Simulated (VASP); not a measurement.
# Sb in VASP: relaxation of the atoms with PBE+D3(BJ)

Aim: the relaxation of the atoms of Sb with PBE+D3(BJ).

Everything below comes from runs of VASP 6.6.1. Logs are shortened: lines on timing, memory, paths and dates and some standing lists are left out, and cuts for length are marked.

## (1) The cell of the first run

The cell holds a slab with vacuum, 4 atoms: a = 4.069 Å, b = 4.069 Å, c = 20.800 Å, α = 90.00°, β = 90.00°, γ = 120.00°.

## (2) Relaxation of the atoms, PBE+D3(BJ) (layers slid over each other)

INCAR

```
PREC = Accurate
ENCUT = 520
EDIFF = 1E-7
ISMEAR = 0
SIGMA = 0.05
LREAL = False
LASPH = True
NELM = 100
ALGO = Normal
ISIF = 2
LWAVE = False
LCHARG = False
LDIPOL = True
IDIPOL = 3
DIPOL = 0.5 0.5 0.385
GGA = PE
IVDW = 12
IBRION = 2
NSW = 40
EDIFFG = -0.003
```

KPOINTS

```
Automatic mesh
0
Gamma
  9 9 1
```

POSCAR

```
Sb
1.0
    4.0686848921      0.0000000000      0.0000000000
   -2.0343424461      3.5235844766      0.0000000000
    0.0000000000      0.0000000000     20.8000277116
Sb
4
Selective dynamics
Direct
    0.3333333333      0.6666666667      0.2957507377  F F T
    0.6666666667      0.3333333333      0.2163458656  F F F
    0.1111111111      1.2222222222      0.5546444312  F F T
    0.4444444444      0.8888888889      0.4752439226  F F T
```

Potentials or basis: VASP PAW PBE potentials, release 64 (Sb).

Launch:

```sh
$ cat potpaw_PBE.64/Sb/POTCAR > POTCAR
$ mpirun -np 1 vasp_std > vasp.out
```

OUTCAR:

```text
PREC = Accurate
   ENCUT = 520
   EDIFF = 1E-7
   ISMEAR = 0
   LREAL = False
   LASPH = True
   NELM = 100
   ISIF = 2
   GGA = PE
   IVDW = 12
   IBRION = 2
   NSW = 40
   EDIFFG = -0.003
 IVDW          = 12

 ion  position               nearest neighbor table
   1  0.333  0.667  0.296-   2 2.87   2 2.87   2 2.87
   2  0.667  0.333  0.216-   1 2.87   1 2.87   1 2.87
   3  0.111  0.222  0.555-   4 2.87   4 2.87   4 2.87
   4  0.444  0.889  0.475-   3 2.87   3 2.87   3 2.87

  LATTYP: Found a hexagonal cell.
 ALAT       =     4.0686848921
 C/A-ratio  =     5.1122237930

  Lattice vectors:

 A1 = (   4.0686848921,   0.0000000000,   0.0000000000)
 A2 = (  -2.0343424461,   3.5235844766,   0.0000000000)
 A3 = (   0.0000000000,   0.0000000000,  20.8000277116)

Analysis of symmetry for initial positions (statically):
=====================================================================
 Subroutine PRICEL returns:
 Original cell was already a primitive cell.

 Routine SETGRP: Setting up the symmetry group for a
 hexagonal supercell.

 Subroutine GETGRP returns: Found  4 space group operations
 (whereof  2 operations were pure point group operations)
 out of a pool of 24 trial point group operations.

The static configuration has the point symmetry C_1h.
 The point group associated with its full space group is C_2h.

Analysis of symmetry for dynamics (positions and initial velocities):
=====================================================================
 Subroutine PRICEL returns:
 Original cell was already a primitive cell.

 Routine SETGRP: Setting up the symmetry group for a
 hexagonal supercell.

 Subroutine GETGRP returns: Found  4 space group operations
 (whereof  2 operations were pure point group operations)
 out of a pool of 24 trial point group operations.

The dynamic configuration has the point symmetry C_1h.
 The point group associated with its full space group is C_2h.

Analysis of constrained symmetry for selective dynamics:
=====================================================================
 Subroutine PRICEL returns:
 Original cell was already a primitive cell.

 Routine SETGRP: Setting up the symmetry group for a
 hexagonal supercell.

 Subroutine GETGRP returns: Found  2 space group operations
 (whereof  2 operations were pure point group operations)
 out of a pool of 24 trial point group operations.

The constrained configuration has the point symmetry C_1h.

 Subroutine INISYM returns: Found  2 space group operations
 (whereof  2 operations are pure point group operations),
 and found     1 'primitive' translations

----------------------------------------------------------------------------------------

                                     Primitive cell

  volume of cell :     298.1966

  direct lattice vectors                    reciprocal lattice vectors
     4.068684892  0.000000000  0.000000000     0.245779663  0.141900954  0.000000000
    -2.034342446  3.523584477  0.000000000     0.000000000  0.283801909  0.000000000
     0.000000000  0.000000000 20.800027712     0.000000000  0.000000000  0.048076859

  length of vectors
     4.068684892  4.068684892 20.800027712     0.283801909  0.283801909  0.048076859

  position of ions in fractional coordinates (direct lattice)
     0.333333333  0.666666667  0.295750738
     0.666666667  0.333333333  0.216345866
     0.111111111  0.222222222  0.554644431
     0.444444444  0.888888889  0.475243923

  ion indices of the primitive-cell ions
   primitive index   ion index
                 1           1
                 2           2
                 3           3
                 4           4

----------------------------------------------------------------------------------------

 KPOINTS: Automatic mesh

Automatic generation of k-mesh.
 Grid dimensions read from file:
 generate k-points for:    9    9    1

 Generating k-lattice:

  Cartesian coordinates                     Fractional coordinates (reciprocal lattice)
     0.027308851  0.015766773  0.000000000     0.111111111 -0.000000000  0.000000000
     0.000000000  0.031533545  0.000000000     0.000000000  0.111111111  0.000000000
     0.000000000  0.000000000  0.048076859     0.000000000  0.000000000  1.000000000
[... 39 lines left out ...]
   number of dos      NEDOS =    301   number of ions     NIONS =      4
   total plane-waves  NPLWV = 144000
   dimension x,y,z NGX =    30 NGY =   30 NGZ =  160
   dimension x,y,z NGXF=    60 NGYF=   60 NGZF=  320
   ions per type =               4
   NGX,Y,Z   is equivalent  to a cutoff of  12.26, 12.26, 12.79 a.u.
   NGXF,Y,Z  is equivalent  to a cutoff of  24.52, 24.52, 25.58 a.u.
 SYSTEM =  unknown system
   PREC   = accura    normal or accurate (medium, high low for compatibility)
   ISTART =      0    job   : 0-new  1-cont  2-samecut
   ICHARG =      2    charge: 1-file 2-atom 10-const
   ISPIN  =      1    spin polarized calculation?
   LNONCOLLINEAR =      F non collinear calculations
   LSORBIT =      F    spin-orbit coupling
   LASPH  =      T    aspherical Exc in radial PAW
   ENCUT  =  520.0 eV  38.22 Ry    6.18 a.u.   7.57  7.57 38.67*2*pi/ulx,y,z
   NELM   =    100;   NELMIN=  2; NELMDL= -5     # of ELM steps
   EDIFF  = 0.1E-06   stopping-criterion for ELM
   LREAL  =      F    real-space projection
   EDIFFG = -.3E-02   stopping-criterion for IOM
   NSW    =     40    number of steps for IOM
   IBRION =      2    ionic relax: 0-MD 1-quasi-New 2-CG
   NFREE  =      1    steps in history (QN), initial steepest desc. (CG)
   ISIF   =      2    stress and relaxation
   ISYM   =      2    0-nonsym 1-usesym 2-fastsym
   POTIM  = 0.5000    time-step for ionic-motion
   TEBEG  =    0.0;   TEEND  =   0.0 temperature during run
   PSTRESS=    0.0 pullay stress
   NELECT =      20.0000    total number of electrons
   NUPDOWN=      -1.0000    fix difference up-down
   EMIN   =  10.00;   EMAX   =-10.00  energy-range for DOS
   EFERMI =   0.00;   METHOD = LEGACY
   ISMEAR =     0;   SIGMA  =   0.05  broadening in eV -4-tet -1-fermi 0-gaus
   EFERMI_NEDOS =   21; number of points for ismear=-14 and -15
   IALGO  =     38    algorithm
   IMIX   =      4    mixing-type and parameters
     AMIX     =   0.40;   BMIX     =  1.00
     AMIX_MAG =   1.60;   BMIX_MAG =  1.00
  volume/ion in A,a.u.               =      74.55       503.08
  Fermi-wavevector in a.u.,A,eV,Ry     =   0.665146  1.256945  6.019487  0.442420
  Thomas-Fermi vector in A             =   1.739052
   LORBIT       =      0    0 simple, 1 ext, 2 COOP (PROOUT), +10 PAW based schemes
   GGA     = PE    functional components
   LHFCALC =     F    Hartree Fock is set to
   AEXX    =    0.0000 exact exchange contribution
   IVDW    =    12    specifies the selected vdW correction
   LEPSILON=     F    determine dielectric tensor
   LRPA    =     F    only Hartree local field effects (RPA)
 conjugate gradient relaxation of ions
 non-spin polarized calculation
 Gauss-broadening in eV      SIGMA  =   0.05
  energy-cutoff  :      520.00
  volume of cell :      298.20
 maximum number of plane-waves:      8073
   NGX = 15   NGY = 15   NGZ = 77

--------------------------------------- Ionic step        1  -------------------------------------------

 number of electron      20.0000000 magnetization

 Free energy of the ion-electron system (eV)
  ---------------------------------------------------
  ext. energy  EPLUGINS =         0.00000000
  ---------------------------------------------------
  free energy    TOTEN  =       -16.16328266 eV

  energy without entropy =      -16.16328266  energy(sigma->0) =      -16.16328266

------------------------ aborting loop because EDIFF is reached ----------------------------------------

 Edisp (eV)   -1.17690

 E8    (eV) :    -0.5638
[... 111 lines left out ...]
  FREE ENERGIE OF THE ION-ELECTRON SYSTEM (eV)
  ---------------------------------------------------
  free  energy   TOTEN  =       -17.3407763237 eV

  energy  without entropy=      -17.3407763237  energy(sigma->0) =      -17.34077632

[... ionic steps 4 to 11 ...]

--------------------------------------- Ionic step       12  -------------------------------------------

 number of electron      20.0000000 magnetization

------------------------ aborting loop because EDIFF is reached ----------------------------------------
[... 73 lines left out ...]
  FREE ENERGIE OF THE ION-ELECTRON SYSTEM (eV)
  ---------------------------------------------------
  free  energy   TOTEN  =       -17.3413326476 eV

  energy  without entropy=      -17.3413326476  energy(sigma->0) =      -17.34133265

 dipolmoment           0.000000      0.000000      0.000216 electrons x Angstroem

--------------------------------------- Ionic step       14  -------------------------------------------

 number of electron      20.0000000 magnetization

 dipolmoment           0.000000      0.000000     -0.000039 electrons x Angstroem

 Free energy of the ion-electron system (eV)
  ---------------------------------------------------
  ext. energy  EPLUGINS =         0.00000000
  ---------------------------------------------------
  free energy    TOTEN  =       -16.17126322 eV

  energy without entropy =      -16.17126322  energy(sigma->0) =      -16.17126322

 E-fermi :   0.1645     XC(G=0):  -4.7402

 val. band max:       -0.0658330432   @ k =   0.0000   0.0000   0.0000
 cond. band min:       0.7632882054   @ k =   0.3333  -0.0000   0.0000
 fundamental gap:      0.8291212486
 Fermi energy:         0.1644508589

 k-point     1 :       0.0000    0.0000    0.0000
  band No.  band energies     occupation
      1     -11.6260      2.00000
      2     -11.5488      2.00000
      3      -6.8517      2.00000
      4      -6.3570      2.00000
      5      -1.5274      2.00000
      6      -0.2465      2.00000
      7      -0.1183      2.00000
      8      -0.0962      2.00000
      9      -0.0742      2.00000
     10      -0.0658      2.00000
     11       1.4118      0.00000
     12       1.9342      0.00000
     13       2.5953      0.00000
     14       2.6566      0.00000
[... 377 lines left out ...]
      1      -9.4187      2.00000
      2      -9.3191      2.00000
      3      -8.1074      2.00000
      4      -8.0076      2.00000
      5      -3.5251      2.00000
      6      -3.4731      2.00000
      7      -2.8181      2.00000
      8      -2.3046      2.00000
      9      -1.7059      2.00000
     10      -1.4433      2.00000
     11       1.3708      0.00000
     12       1.6245      0.00000
     13       2.4411      0.00000
     14       3.1680      0.00000

 [... further k-points ...]

------------------------ aborting loop because EDIFF is reached ----------------------------------------

 vacuum level on the upper side and lower side of the slab       (xc-potential included)        -0.008        -0.007

 Edisp (eV)   -1.17008

 E8    (eV) :    -0.5605

  FORCE on cell =-STRESS in cart. coord.  units (eV):
  Direction    XX          YY          ZZ          XY          YZ          ZX
  --------------------------------------------------------------------------------------
  -------------------------------------------------------------------------------------
  Total       0.04147    -0.10977    -0.02980     0.00000     0.30981    -0.00000
  in kB       0.22281    -0.58977    -0.16010     0.00000     1.66457    -0.00000
  external pressure =       -0.18 kB  Pullay stress =        0.00 kB
[... 19 lines left out ...]
  FREE ENERGIE OF THE ION-ELECTRON SYSTEM (eV)
  ---------------------------------------------------
  free  energy   TOTEN  =       -17.3413460657 eV

  energy  without entropy=      -17.3413460657  energy(sigma->0) =      -17.34134607

 reached required accuracy - stopping structural energy minimisation

 vacuum level on the upper side and lower side of the slab         4.617         4.617
```

Wall time 22 min (1 thread of Intel Xeon 8481C, shared host); peak memory 0.44 GiB.

Results:

```yaml
Free_energy: -17.3413 eV
Energy_gained_by_relaxing: 0.3 meV/atom
Ionic_steps: 14
Band_gap_on_the_k_mesh: 0.83 eV (least direct gap 1.33 eV)
Dispersion_energy_per_atom: -0.293 eV
```

The path:
| step | energy change (eV) | largest force on free atoms (eV/Å) | pressure (GPa) |
| --- | --- | --- | --- |
| 1 | 0.0000 | 0.0912 | 0.10 |
| 2 | -0.0006 | 0.0397 | 0.05 |
| 3 | -0.0006 | 0.0281 | 0.03 |
| 4 | -0.0006 | 0.0294 | 0.03 |
| 5 | -0.0007 | 0.0159 | 0.02 |
| 6 | -0.0007 | 0.0140 | 0.02 |
| 7 | -0.0007 | 0.0107 | 0.02 |
| 8 | -0.0007 | 0.0104 | 0.02 |
| 9 | -0.0007 | 0.0100 | 0.02 |
| 10 | -0.0008 | 0.0091 | 0.01 |
| 11 | -0.0009 | 0.0072 | 0.01 |
| 12 | -0.0011 | 0.0042 | 0.00 |
| 13 | -0.0012 | 0.0038 | -0.02 |
| 14 | -0.0012 | 0.0019 | -0.02 |

Final structure:
```xyz
4
Lattice="4.0687 0.0000 0.0000 -2.0343 3.5236 0.0000 0.0000 0.0000 20.8000" Properties=species:S:1:pos:R:3 pbc="T T T"
Sb    0.0000    2.3491    6.1611
Sb    2.0343    1.1745    4.5000
Sb    0.0000    0.7830   11.5971
Sb    0.0000    3.1321    9.9360
```

Caveat: the cell differs from its parent crystal (layers slid over each other); spin-orbit coupling is left out, which moves the levels of the heavy elements.
